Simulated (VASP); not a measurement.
# Ca31NbO32 (a cell with a defect) in VASP: further runs, part 2 of 2

VASP 6.6.1. Earlier steps stand in the parts before.

### Step 3. Single point, PBEsol, collinear spin

INCAR

```
SYSTEM = Ca31NbO32
PREC = Accurate
ENCUT = 520
EDIFF = 1E-6
ISMEAR = -1
SIGMA = 0.05
LREAL = Auto
LASPH = .TRUE.
NELM = 200
ALGO = Normal
ISIF = 2
LWAVE = .FALSE.
LCHARG = .FALSE.
ISPIN = 2
MAGMOM = 0 0 0 0.143 0 0 0 0.143 0 0 0 0 0 0.143 0 0.143 0 0 0 0 0 0 0.143 0.143 0 0 0 0 0 0 0 0 0 0 0 0 0 0 0 0 0 0 0 0 0 0 0 0 0 0 0 0 0 0 0 0 0 0 0 0 0 0 0 0.143
LORBIT = 11
LMAXMIX = 4
GGA = PS
NBANDS = 300
NELECT = 513.0
ISYM = -1
GGA_COMPAT = .FALSE.
KPAR = 1
```

KPOINTS

```
explicit points
1
Reciprocal
  0.25000000   0.25000000   0.25000000 1
```

POSCAR

```
Ca31NbO32
1.0
    9.5352000000      0.0000000000      0.0000000000
    0.0000000000      9.5352000000      0.0000000000
    0.0000000000      0.0000000000      9.5352000000
O Ca Nb
32 31 1
Direct
    0.2509450000      0.0000600000      0.0001270000
    0.2536250000      0.0000970000      0.5001340000
    0.2536250000      0.5000650000      0.0001970000
    0.2872080000      0.5000120000      0.5002190000
    0.7492820000      0.0000840000      0.0001150000
    0.7464600000      0.0000310000      0.5001520000
    0.7464310000      0.5000720000      0.0001240000
    0.7128670000      0.5000620000      0.5001170000
    0.0001360000      0.2517690000      0.0000960000
    0.0000930000      0.2556520000      0.5001220000
    0.0001450000      0.7483690000      0.0001470000
    0.0001060000      0.7444270000      0.5001710000
    0.5000910000      0.2536350000      0.0001010000
    0.5000040000      0.2726930000      0.4999800000
    0.5000790000      0.7464870000      0.0001920000
    0.5001300000      0.7274940000      0.5002810000
    0.0001420000      0.0000630000      0.2517980000
    0.0001380000      0.0001080000      0.7484580000
    0.0001040000      0.5000340000      0.2557970000
    0.0000890000      0.5000910000      0.7445650000
    0.5000780000      0.0000200000      0.2537100000
    0.5000820000      0.0001100000      0.7466030000
    0.5000580000      0.4999150000      0.2726820000
    0.5000320000      0.5002270000      0.7275020000
    0.2509300000      0.2518880000      0.2519350000
    0.2509560000      0.2519340000      0.7482840000
    0.2509440000      0.7481650000      0.2520380000
    0.2509410000      0.7482390000      0.7483060000
    0.7492640000      0.2519090000      0.2519900000
    0.7492360000      0.2519880000      0.7482550000
    0.7492730000      0.7481960000      0.2520300000
    0.7492790000      0.7482400000      0.7483400000
    0.0000970000      0.0000800000      0.0001430000
    0.0000820000      0.0000230000      0.5001310000
    0.0000840000      0.5000730000      0.0001670000
    0.0002380000      0.5000700000      0.5001520000
    0.5001050000      0.0000880000      0.0001320000
    0.5000600000      0.9999870000      0.5001590000
    0.5000550000      0.5000630000      0.0002620000
    0.2499630000      0.2487210000      0.0000930000
    0.2496320000      0.2465880000      0.5001080000
    0.2499770000      0.7513910000      0.0001390000
    0.2496730000      0.7534380000      0.5001560000
    0.7502110000      0.2487610000      0.0001090000
    0.7505770000      0.2466870000      0.5001470000
    0.7502420000      0.7513980000      0.0001580000
    0.7505240000      0.7534760000      0.5001940000
    0.2499560000      0.0000390000      0.2488060000
    0.2499860000      0.0000920000      0.7514540000
    0.2496520000      0.5000170000      0.2466940000
    0.2495740000      0.5000610000      0.7535840000
    0.7502190000      0.0000670000      0.2488470000
    0.7502440000      0.0001160000      0.7514600000
    0.7505350000      0.5000500000      0.2467380000
    0.7505900000      0.5000970000      0.7536050000
    0.0001280000      0.2490730000      0.2491560000
    0.0001240000      0.2491090000      0.7510720000
    0.0001280000      0.7510130000      0.2491930000
    0.0001220000      0.7510710000      0.7511300000
    0.5000610000      0.2500570000      0.2501720000
    0.5000980000      0.2502360000      0.7500000000
    0.5000770000      0.7499850000      0.2502280000
    0.5001120000      0.7500530000      0.7501890000
    0.5000540000      0.5000390000      0.5001460000
```

Potentials or basis: VASP PAW PBE potentials, release 64 (O, Ca_sv, Nb_sv).

Launch:

```sh
$ cat potpaw_PBE.64/O/POTCAR potpaw_PBE.64/Ca_sv/POTCAR potpaw_PBE.64/Nb_sv/POTCAR > POTCAR
$ mpirun -np 4 vasp_std > vasp.out
```

Wall time 5.4 min (4 MPI ranks of Intel Xeon Platinum 8488C (Sapphire Rapids), shared host); peak memory 0.49 GiB.

The run converged. Its results:

```yaml
Free_energy: -445.3058 eV
Largest_force: 0.045 eV/Å
Net_moment: 1.00 μB per cell
Site_moments: O -0.00, -0.01, +0.00, +0.02 (each value once); Ca +0.00, +0.01 (each value once); Nb +0.63 μB
Valence_electrons_inside_the_program's_atomic_spheres: O 4.98, 5.00 (each value once); Ca 8.22, 8.21, 8.23 (each value once); Nb 10.36
```

Forces in eV/Å, atoms in the order of the input:
```
O   -0.001  0.000  0.001
O   -0.002 -0.001  0.000
O   -0.001  0.000  0.001
O   -0.020  0.005 -0.006
O   -0.001 -0.001  0.001
O    0.008  0.000 -0.001
O    0.010  0.000 -0.002
O    0.018 -0.003 -0.001
O   -0.003 -0.007  0.001
O    0.001 -0.016  0.000
O   -0.003  0.006  0.001
O   -0.003  0.018 -0.002
O    0.000 -0.002 -0.001
O    0.005  0.040  0.003
O    0.001  0.003  0.000
O   -0.005 -0.044 -0.001
O   -0.003 -0.001 -0.005
O   -0.003 -0.002  0.004
O    0.001  0.001 -0.018
O   -0.003 -0.002  0.016
O    0.002  0.000  0.001
O    0.001  0.000  0.000
O    0.000  0.002  0.045
O    0.002 -0.003 -0.041
O    0.004 -0.006 -0.002
O    0.003 -0.003  0.002
O    0.004  0.006 -0.005
O    0.005  0.003  0.003
O   -0.005 -0.004 -0.003
O   -0.003 -0.005  0.004
O   -0.005  0.005 -0.005
O   -0.003  0.006  0.004
Ca   0.001  0.000  0.000
Ca   0.001  0.001  0.001
Ca   0.001 -0.001  0.000
Ca  -0.003 -0.001 -0.001
Ca   0.000  0.000  0.000
Ca   0.002  0.002  0.000
Ca   0.001  0.000 -0.003
Ca  -0.005  0.002  0.001
Ca  -0.009  0.014  0.000
Ca  -0.006 -0.001  0.001
Ca  -0.008 -0.011  0.001
Ca   0.006  0.001  0.002
Ca   0.004  0.012 -0.002
Ca   0.005 -0.001  0.002
Ca   0.010 -0.014  0.000
Ca  -0.005  0.000  0.001
Ca  -0.006  0.000 -0.001
Ca  -0.010  0.000  0.014
Ca  -0.001  0.002 -0.012
Ca   0.005 -0.001  0.000
Ca   0.004 -0.001 -0.001
Ca   0.008  0.000  0.015
Ca   0.004  0.002 -0.015
Ca  -0.002  0.003  0.002
Ca  -0.001  0.003 -0.001
Ca  -0.002 -0.003  0.003
Ca  -0.001 -0.003 -0.002
Ca   0.001 -0.013 -0.014
Ca  -0.001 -0.018  0.018
Ca   0.002  0.014 -0.014
Ca   0.000  0.012  0.011
Nb   0.003  0.003  0.001
```

Levels at points of the mesh, in eV from the Fermi level:
Spin up:
| k point | band 254 | band 255 | band 256 | band 257 | band 258 | band 259 | band 260 | band 261 |
| --- | --- | --- | --- | --- | --- | --- | --- | --- |
| (0.25, 0.25, 0.25) | -3.30 | -3.16 | -3.15 | -0.16 | 0.20 | 0.20 | 1.25 | 1.27 |
Spin down:
```
           k point  band 253  band 254  band 255  band 256  band 257  band 258  band 259  band 260
(0.25, 0.25, 0.25)     -3.32     -3.30     -3.16     -3.14      0.45      0.45      0.59      1.31
```

Caveat: the cell carries a net charge on a neutralising background, which shifts energy and pressure; the cell is charged against a uniform background, so pressure and absolute levels hang on convention; the PAW data sets were made with another functional, which shifts forces and pressure a little.
